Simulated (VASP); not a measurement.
# In3Ga5N8 (an interface model) in VASP: single point with PBEsol

Aim: the single point of In3Ga5N8 (an interface model) with PBEsol.

Program: VASP 6.6.1. These are calculated values, not measurements. Logs are shortened: lines on timing, memory, paths and dates and some standing lists are left out, and cuts for length are marked.

## 1. The cell of the first run

The cell holds layers of an interface, 16 atoms: a = 3.526 Å, b = 3.526 Å, c = 17.194 Å, α = 90.00°, β = 90.00°, γ = 90.00°.

## 2. Single point, PBEsol

The input, INCAR:

```
PREC = Accurate
ENCUT = 520
EDIFF = 1E-6
ISMEAR = -1
SIGMA = 0.05
LREAL = F
LASPH = T
NELM = 120
ALGO = Normal
ISIF = 2
LWAVE = F
LCHARG = T
GGA = PS
LELF = T
LVHAR = T
NBANDS = 86
GGA_COMPAT = F
```

The input, KPOINTS:

```
Automatic mesh
0
Gamma
  6 6 1
```

The input, POSCAR:

```
In3Ga5N8
1.0
    2.4933920000      2.4933920000      0.0000000000
   -2.4933920000      2.4933920000      0.0000000000
    0.0000000000      0.0000000000     17.1936580871
Ga In N
5 3 8
Direct
    0.0000000000      0.0000000000      0.0013400000
    0.0000000000      0.0000000000      0.2274900000
    0.0000000000      0.0000000000      0.4536410000
    0.5000000000      0.5000000000      0.1142080000
    0.5000000000      0.5000000000      0.3407720000
    0.0000000000      0.0000000000      0.7274910000
    0.5000000000      0.5000000000      0.5825930000
    0.5000000000      0.5000000000      0.8723890000
    0.5000000000      0.0000000000      0.0578690000
    0.5000000000      0.0000000000      0.2840890000
    0.5000000000      0.0000000000      0.5098030000
    0.5000000000      0.0000000000      0.7999740000
    0.0000000000      0.5000000000      0.1708960000
    0.0000000000      0.5000000000      0.3971160000
    0.0000000000      0.5000000000      0.6550120000
    0.0000000000      0.5000000000      0.9451830000
```

Potentials or basis: VASP PAW PBE potentials, release 64 (Ga_d, In_d, N).

On the command line:

```
$ cat potpaw_PBE.64/Ga_d/POTCAR potpaw_PBE.64/In_d/POTCAR potpaw_PBE.64/N/POTCAR > POTCAR
$ mpirun -np 1 vasp_std > vasp.out
```

OUTCAR:

```text
PREC = Accurate
   ENCUT = 520
   EDIFF = 1E-6
   ISMEAR = -1
   LREAL = F
   LASPH = T
   NELM = 120
   ISIF = 2
   GGA = PS

 ion  position               nearest neighbor table
   1  0.000  0.000  0.001-  16 2.01  16 2.01   9 2.01   9 2.01   8 3.34   8 3.34   8 3.34   8 3.34

   2  0.000  0.000  0.227-  13 2.01  13 2.01  10 2.01  10 2.01
   3  0.000  0.000  0.454-  11 2.01  11 2.01  14 2.01  14 2.01   7 3.34   7 3.34   7 3.34   7 3.34

   4  0.500  0.500  0.114-   9 2.01   9 2.01  13 2.01  13 2.01
   5  0.500  0.500  0.341-  14 2.01  14 2.01  10 2.01  10 2.01
   6  0.000  0.000  0.727-  15 2.16  15 2.16  12 2.16  12 2.16   7 3.52   8 3.52   7 3.52   7 3.52
                             8 3.52   8 3.52   7 3.52   8 3.52
   7  0.500  0.500  0.583-  15 2.16  15 2.16  11 2.16  11 2.16   3 3.34   3 3.34   3 3.34   3 3.34
                             6 3.52   6 3.52   6 3.52   6 3.52
   8  0.500  0.500  0.872-  12 2.16  12 2.16  16 2.16  16 2.16   1 3.34   1 3.34   1 3.34   1 3.34
                             6 3.52   6 3.52   6 3.52   6 3.52
   9  0.500  0.000  0.058-   4 2.01   4 2.01   1 2.01   1 2.01
  10  0.500  0.000  0.284-   2 2.01   2 2.01   5 2.01   5 2.01
  11  0.500  0.000  0.510-   3 2.01   3 2.01   7 2.16   7 2.16
  12  0.500  0.000  0.800-   8 2.16   8 2.16   6 2.16   6 2.16
  13  0.000  0.500  0.171-   2 2.01   2 2.01   4 2.01   4 2.01
  14  0.000  0.500  0.397-   5 2.01   5 2.01   3 2.01   3 2.01
  15  0.000  0.500  0.655-   7 2.16   7 2.16   6 2.16   6 2.16
  16  0.000  0.500  0.945-   1 2.01   1 2.01   8 2.16   8 2.16

  LATTYP: Found a simple tetragonal cell.
 ALAT       =     3.5261887827
 C/A-ratio  =     4.8759891051

  Lattice vectors:

 A1 = (   2.4933920000,   2.4933920000,   0.0000000000)
 A2 = (  -2.4933920000,   2.4933920000,   0.0000000000)
 A3 = (   0.0000000000,   0.0000000000,  17.1936580871)

Analysis of symmetry for initial positions (statically):
=====================================================================
 Subroutine PRICEL returns:
 Original cell was already a primitive cell.

 Routine SETGRP: Setting up the symmetry group for a
 simple tetragonal supercell.

 Subroutine GETGRP returns: Found  8 space group operations
 (whereof  4 operations were pure point group operations)
 out of a pool of 16 trial point group operations.

The static configuration has the point symmetry C_2v.
 The point group associated with its full space group is D_2d.

Analysis of symmetry for dynamics (positions and initial velocities):
=====================================================================
 Subroutine PRICEL returns:
[... 129 lines left out ...]
   ISIF   =      2    stress and relaxation
   ISYM   =      2    0-nonsym 1-usesym 2-fastsym
   POTIM  = 0.5000    time-step for ionic-motion
   TEBEG  =    0.0;   TEEND  =   0.0 temperature during run
   PSTRESS=    0.0 pullay stress
   NELECT =     144.0000    total number of electrons
   NUPDOWN=      -1.0000    fix difference up-down
   EMIN   =  10.00;   EMAX   =-10.00  energy-range for DOS
   EFERMI =   0.00;   METHOD = LEGACY
   ISMEAR =    -1;   SIGMA  =   0.05  broadening in eV -4-tet -1-fermi 0-gaus
   EFERMI_NEDOS =   21; number of points for ismear=-14 and -15
   IALGO  =     38    algorithm
   IMIX   =      4    mixing-type and parameters
     AMIX     =   0.40;   BMIX     =  1.00
     AMIX_MAG =   1.60;   BMIX_MAG =  1.00
  volume/ion in A,a.u.               =      13.36        90.17
  Fermi-wavevector in a.u.,A,eV,Ry     =   1.435057  2.711865 28.019688  2.059389
  Thomas-Fermi vector in A             =   2.554398
   LORBIT       =      0    0 simple, 1 ext, 2 COOP (PROOUT), +10 PAW based schemes
   GGA     = PS    functional components
   LHFCALC =     F    Hartree Fock is set to
   AEXX    =    0.0000 exact exchange contribution
   IVDW    =     0    specifies the selected vdW correction
   LEPSILON=     F    determine dielectric tensor
   LRPA    =     F    only Hartree local field effects (RPA)
 non-spin polarized calculation
  energy-cutoff  :      520.00
  volume of cell :      213.79
 maximum number of plane-waves:      5807
 NGX is ok and might be reduce to    28
   NGX = 13   NGY = 13   NGZ = 63

 number of electron     144.0000086 magnetization

 Free energy of the ion-electron system (eV)
  ---------------------------------------------------
  ext. energy  EPLUGINS =         0.00000000
  ---------------------------------------------------
  free energy    TOTEN  =       -98.55050329 eV

  energy without entropy =      -98.54812338  energy(sigma->0) =      -98.54931333

 E-fermi :   5.6900     XC(G=0): -11.3562

 val. band max:        5.5957120329   @ k =   0.0000   0.0000   0.0000
 cond. band min:       5.7810719767   @ k =   0.0000   0.0000   0.0000
 fundamental gap:      0.1853599438
 Fermi energy:         5.6900253138

 k-point     1 :       0.0000    0.0000    0.0000
  band No.  band energies     occupation
      1      -9.9987      2.00000
      2      -9.7298      2.00000
      3      -9.4509      2.00000
      4      -9.3134      2.00000
      5      -9.2934      2.00000
      6      -9.2710      2.00000
[... 859 lines left out ...]
     83      12.1556      0.00000
     84      12.7779      0.00000
 [bands above 84 left out]

------------------------ aborting loop because EDIFF is reached ----------------------------------------

  FORCE on cell =-STRESS in cart. coord.  units (eV):
  Direction    XX          YY          ZZ          XY          YZ          ZX
  --------------------------------------------------------------------------------------
  -------------------------------------------------------------------------------------
  Total      -15.2016050    -15.2016050      0.0681491      0.0000000      0.0000000      0.0000000
  in kB     -113.9254155   -113.9254155      0.5107296      0.0000000      0.0000000      0.0000000
  external PRESSURE =     -75.7800338 kB  Pullay stress =       0.0000000 kB

 VOLUME and BASIS-vectors are now :
 -----------------------------------------------------------------------------
  energy-cutoff  :      520.00
  volume of cell :      213.79
      direct lattice vectors                 reciprocal lattice vectors
     2.493392000  2.493392000  0.000000000     0.200530041  0.200530041  0.000000000
    -2.493392000  2.493392000  0.000000000    -0.200530041  0.200530041  0.000000000
     0.000000000  0.000000000 17.193658087     0.000000000  0.000000000  0.058160980

 POSITION                                       TOTAL-FORCE (eV/Angst)
 -----------------------------------------------------------------------------------
      0.00000      0.00000      0.02304         0.000000      0.000000     -0.004531
      0.00000      0.00000      3.91139        -0.000000      0.000000      0.000000
      0.00000      0.00000      7.79975        -0.000000      0.000000      0.004531
      0.00000      2.49339      1.96365         0.000000     -0.000000     -0.001490
      0.00000      2.49339      5.85912        -0.000000     -0.000000      0.001490
      0.00000      0.00000     12.50823        -0.000000      0.000000      0.000000
[... 8 lines left out ...]
     -1.24670      1.24670     11.26205        -0.000000      0.000000     -0.000948
     -1.24670      1.24670     16.25115         0.000000      0.000000      0.021389
 -----------------------------------------------------------------------------------
    total drift:                               -0.000000      0.000000     -0.137044

  FREE ENERGIE OF THE ION-ELECTRON SYSTEM (eV)
  ---------------------------------------------------
  free  energy   TOTEN  =       -98.5505032887 eV

  energy  without entropy=      -98.5481233763  energy(sigma->0) =      -98.54931333
```

Run time: 7.2 min. Hardware: 1 thread of AMD EPYC 9755, shared host; peak memory 0.35 GiB.

Results:

- Free energy: -98.5505 eV
- Pressure: -7.6 GPa
- Largest force: 0.021 eV/Å
- Band gap on the k mesh: 0.19 eV

Forces on the atoms (eV/Å):
```
Ga   0.000  0.000 -0.005
Ga   0.000  0.000  0.000
Ga   0.000  0.000  0.005
Ga   0.000  0.000 -0.001
Ga   0.000  0.000  0.001
In   0.000  0.000  0.000
In   0.000  0.000  0.003
In   0.000  0.000 -0.003
N    0.000  0.000  0.003
N    0.000  0.000  0.000
N    0.000  0.000 -0.021
N    0.000  0.000  0.001
N    0.000  0.000  0.000
N    0.000  0.000 -0.003
N    0.000  0.000 -0.001
N    0.000  0.000  0.021
```

Levels at points of the mesh, in eV from the valence-band top:
| k point | band 68 | band 69 | band 70 | band 71 | band 72 | band 73 | band 74 | band 75 | band 76 | band 77 |
| --- | --- | --- | --- | --- | --- | --- | --- | --- | --- | --- |
| (0.00, 0.00, 0.00) | -0.82 | -0.82 | -0.25 | -0.25 | 0.00 | 0.19 | 2.11 | 2.12 | 2.59 | 3.21 |
| (0.50, 0.00, 0.00) | -1.05 | -0.97 | -0.97 | -0.73 | -0.67 | 2.83 | 3.03 | 3.57 | 3.74 | 3.75 |
| (0.50, 0.50, 0.00) | -2.54 | -2.19 | -2.19 | -2.15 | -2.01 | 3.07 | 3.07 | 4.41 | 4.41 | 4.76 |

Caveat: semilocal functionals underestimate gaps, and a narrow one can read as zero; the PAW data sets were made with another functional, which shifts forces and pressure a little; spin-orbit coupling is left out, which moves the levels of the heavy elements.
